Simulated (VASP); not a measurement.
Input of a VASP 6.6.1 run:

INCAR

```
  PREC = Accurate
  ENCUT = 520
  EDIFF = 1E-8
  ISMEAR = -1
  SIGMA = 0.05
  LREAL = F
  LASPH = T
  NELM = 80
  ALGO = Normal
  ISIF = 2
  LWAVE = F
  LCHARG = F
  GGA = PE
  LEFG = T
  NBANDS = 12
```

KPOINTS

```
regular mesh
0
Gamma
  12 12 12
```

POSCAR

```
Hg
1.0
    3.0309897186      0.0000000000      0.0000000000
    0.0000000000      3.0309897186      0.0000000000
    0.0000000000      0.0000000000      3.0309897186
Hg
1
Direct
    0.0000000000      0.0000000000      0.0000000000
```

Potentials or basis: VASP PAW PBE potentials, release 64 (Hg).

The run is started by

```bash
$ cat potpaw_PBE.64/Hg/POTCAR > POTCAR
$ mpirun -np 1 vasp_std > vasp.out
```

(1) Predict the pressure.

(2) Estimate the band gap on the k mesh.

Answers

(1) 1.6 GPa.

(2) zero (bands 6 and 7 overlap by 5.93 eV).

Caveat: spin-orbit coupling is left out, which moves the levels of the heavy elements.

Run time: the VASP run behind this needed 5.9 s of wall time on one MPI rank of Intel Xeon 6975P-C (Granite Rapids). The host was shared with other jobs, which can slow a run.
